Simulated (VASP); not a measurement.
# Rb (Im-3m) in VASP: relaxation of volume and atoms at fixed shape with PBEsol

Aim: the relaxation of volume and atoms at fixed shape of Rb with PBEsol.

Everything below comes from runs of VASP 6.6.1. Logs are shortened: lines on timing, memory, paths and dates and some standing lists are left out, and cuts for length are marked.

**1. The cell of the first run**

Symmetry: Im-3m, No. 229, cubic system. The conventional cell has a = 5.605 Å, b = 5.605 Å, c = 5.605 Å, α = 90.00°, β = 90.00°, γ = 90.00°.

**2. Relaxation of volume and atoms at fixed shape, PBEsol**

File INCAR:

```
  PREC = Accurate
  ENCUT = 600
  EDIFF = 1E-6
  ISMEAR = -1
  SIGMA = 0.05
  LREAL = False
  LASPH = True
  NELM = 80
  ALGO = Normal
  ISIF = 8
  LWAVE = False
  LCHARG = False
  GGA = PS
  IBRION = 2
  NSW = 80
  EDIFFG = -0.02
```

File KPOINTS:

```
regular mesh
0
Gamma
  10 10 10
```

File POSCAR:

```
Rb
1.0
   -2.8025000000      2.8025000000      2.8025000000
    2.8025000000     -2.8025000000      2.8025000000
    2.8025000000      2.8025000000     -2.8025000000
Rb
1
Direct
    0.0000000000      0.0000000000      0.0000000000
```

Potentials or basis: VASP PAW PBE potentials, release 64 (Rb_sv).

The run is started by

```
$ cat potpaw_PBE.64/Rb_sv/POTCAR > POTCAR
$ mpirun -np 1 vasp_std > vasp.out
```

OUTCAR:

```text
PREC = Accurate
   ENCUT = 600
   EDIFF = 1E-6
   ISMEAR = -1
   LREAL = False
   LASPH = True
   NELM = 80
   ISIF = 8
   GGA = PS
   IBRION = 2
   NSW = 80
   EDIFFG = -0.02

 ion  position               nearest neighbor table
   1  0.000  0.000  0.000-

  LATTYP: Found a body centered cubic cell.
 ALAT       =     5.6050000000

  Lattice vectors:

 A1 = (  -2.8025000000,   2.8025000000,   2.8025000000)
 A2 = (   2.8025000000,  -2.8025000000,   2.8025000000)
 A3 = (   2.8025000000,   2.8025000000,  -2.8025000000)

Analysis of symmetry for initial positions (statically):
=====================================================================
 Subroutine PRICEL returns:
 Original cell was already a primitive cell.

 Routine SETGRP: Setting up the symmetry group for a
 body centered cubic supercell.

 Subroutine GETGRP returns: Found 48 space group operations
 (whereof 48 operations were pure point group operations)
 out of a pool of 48 trial point group operations.

The static configuration has the point symmetry O_h .

Analysis of symmetry for dynamics (positions and initial velocities):
=====================================================================
 Subroutine PRICEL returns:
 Original cell was already a primitive cell.

 Routine SETGRP: Setting up the symmetry group for a
 body centered cubic supercell.

 Subroutine GETGRP returns: Found 48 space group operations
 (whereof 48 operations were pure point group operations)
 out of a pool of 48 trial point group operations.

The dynamic configuration has the point symmetry O_h .

 Subroutine INISYM returns: Found 48 space group operations
 (whereof 48 operations are pure point group operations),
 and found     1 'primitive' translations

----------------------------------------------------------------------------------------

                                     Primitive cell

  volume of cell :      88.0434

  direct lattice vectors                    reciprocal lattice vectors
    -2.802500000  2.802500000  2.802500000     0.000000000  0.178412132  0.178412132
     2.802500000 -2.802500000  2.802500000     0.178412132  0.000000000  0.178412132
     2.802500000  2.802500000 -2.802500000     0.178412132  0.178412132  0.000000000

  length of vectors
     4.854072388  4.854072388  4.854072388     0.252312857  0.252312857  0.252312857

  position of ions in fractional coordinates (direct lattice)
     0.000000000  0.000000000  0.000000000

  ion indices of the primitive-cell ions
   primitive index   ion index
                 1           1
[... 88 lines left out ...]
   EFERMI_NEDOS =   21; number of points for ismear=-14 and -15
   IALGO  =     38    algorithm
   IMIX   =      4    mixing-type and parameters
     AMIX     =   0.40;   BMIX     =  1.00
     AMIX_MAG =   1.60;   BMIX_MAG =  1.00
  volume/ion in A,a.u.               =      88.04       594.15
  Fermi-wavevector in a.u.,A,eV,Ry     =   0.765462  1.446513  7.972081  0.585931
  Thomas-Fermi vector in A             =   1.865587
   LORBIT       =      0    0 simple, 1 ext, 2 COOP (PROOUT), +10 PAW based schemes
   GGA     = PS    functional components
   LHFCALC =     F    Hartree Fock is set to
   AEXX    =    0.0000 exact exchange contribution
   IVDW    =     0    specifies the selected vdW correction
   LEPSILON=     F    determine dielectric tensor
   LRPA    =     F    only Hartree local field effects (RPA)
 conjugate gradient relaxation of ions
 non-spin polarized calculation
  energy-cutoff  :      600.00
  volume of cell :       88.04
 maximum number of plane-waves:      2988
   NGX = 19   NGY = 19   NGZ = 19

--------------------------------------- Ionic step        1  -------------------------------------------

 number of electron       9.0000000 magnetization

 Free energy of the ion-electron system (eV)
  ---------------------------------------------------
  ext. energy  EPLUGINS =         0.00000000
  ---------------------------------------------------
  free energy    TOTEN  =        -1.02578446 eV

  energy without entropy =       -1.01642305  energy(sigma->0) =       -1.02110376

------------------------ aborting loop because EDIFF is reached ----------------------------------------

  FORCE on cell =-STRESS in cart. coord.  units (eV):
  Direction    XX          YY          ZZ          XY          YZ          ZX
  --------------------------------------------------------------------------------------
  -------------------------------------------------------------------------------------
  Total       -0.0256475     -0.0256475     -0.0256475      0.0000000      0.0000000     -0.0000000
  in kB       -0.4667220     -0.4667220     -0.4667220      0.0000000      0.0000000     -0.0000000
  external PRESSURE =      -0.4667220 kB  Pullay stress =       0.0000000 kB
[... 57 lines left out ...]
--------------------------------------- Ionic step        3  -------------------------------------------

 number of electron       9.0000000 magnetization

 Free energy of the ion-electron system (eV)
  ---------------------------------------------------
  ext. energy  EPLUGINS =         0.00000000
  ---------------------------------------------------
  free energy    TOTEN  =        -1.02600767 eV

  energy without entropy =       -1.01664108  energy(sigma->0) =       -1.02132438

 E-fermi :   0.0539     XC(G=0):  -5.6415

 val. band max:        0.0534026617   @ k =  -0.3000   0.4000   0.2000
 cond. band min:       0.1367620420   @ k =  -0.4000   0.4000   0.2000
 fundamental gap:      0.0833593803
 Fermi energy:         0.0538908890

 k-point     1 :       0.0000    0.0000    0.0000
  band No.  band energies     occupation
      1     -28.7779      2.00000
      2     -12.8197      2.00000
      3     -12.8197      2.00000
      4     -12.8197      2.00000
      5      -1.9872      2.00000
      6       3.7770      0.00000
      7       3.7770      0.00000
      8       3.7770      0.00000
[... 243 lines left out ...]
 k-point    24 :      -0.3000    0.3000    0.1000
  band No.  band energies     occupation
      1     -28.7740      2.00000
      2     -12.8935      2.00000
      3     -12.8485      2.00000
      4     -12.8283      2.00000
      5      -0.8390      2.00000
      6       2.1912      0.00000
      7       2.9836      0.00000
      8       3.8781      0.00000

 [... further k-points ...]

------------------------ aborting loop because EDIFF is reached ----------------------------------------

  FORCE on cell =-STRESS in cart. coord.  units (eV):
  Direction    XX          YY          ZZ          XY          YZ          ZX
  --------------------------------------------------------------------------------------
  -------------------------------------------------------------------------------------
  Total       -0.0030784     -0.0030784     -0.0030784      0.0000000      0.0000000     -0.0000000
  in kB       -0.0568604     -0.0568604     -0.0568604      0.0000000      0.0000000     -0.0000000
  external PRESSURE =      -0.0568604 kB  Pullay stress =       0.0000000 kB
[... 16 lines left out ...]
  FREE ENERGIE OF THE ION-ELECTRON SYSTEM (eV)
  ---------------------------------------------------
  free  energy   TOTEN  =        -1.0260076684 eV

  energy  without entropy=       -1.0166410846  energy(sigma->0) =       -1.02132438

 reached required accuracy - stopping structural energy minimisation
```

Run time: 37 s. Hardware: 1 thread of AMD EPYC 9R45 (Zen 5), shared host; peak memory 0.23 GiB.

Results:

| Property | Result |
| --- | --- |
| Free energy | -1.0260 eV |
| Relaxed volume | 86.74 Å³/atom |
| Relaxed cell | a = 4.830 Å, b = 4.830 Å, c = 4.830 Å, α = 109.47°, β = 109.47°, γ = 109.47° |
| Space group after relaxing (to 0.1 Å) | Im-3m (No. 229) |
| Energy gained by relaxing | 0.2 meV/atom |
| Ionic steps | 3 |
| Pressure after relaxing | 0.0 GPa |
| Band gap on the k mesh | zero (an odd number of electrons rules out a gap without spin polarisation) |

The path:
| step | energy change (eV) | largest force (eV/Å) | pressure (GPa) | volume (Å³) |
| --- | --- | --- | --- | --- |
| 1 | 0.0000 | 0.0000 | -0.05 | 88.04 |
| 2 | -0.0001 | 0.0000 | -0.04 | 87.72 |
| 3 | -0.0002 | 0.0000 | -0.01 | 86.74 |

Final structure:
```
Rb
1.0
    -2.78863    2.78863    2.78863
     2.78863   -2.78863    2.78863
     2.78863    2.78863   -2.78863
Rb
1
Direct
  0.00000 0.00000 0.00000
```

Caveat: the PAW data sets were made with another functional, which shifts forces and pressure a little.

The gap in the log of VASP goes by the Fermi energy; the results here count the filled bands.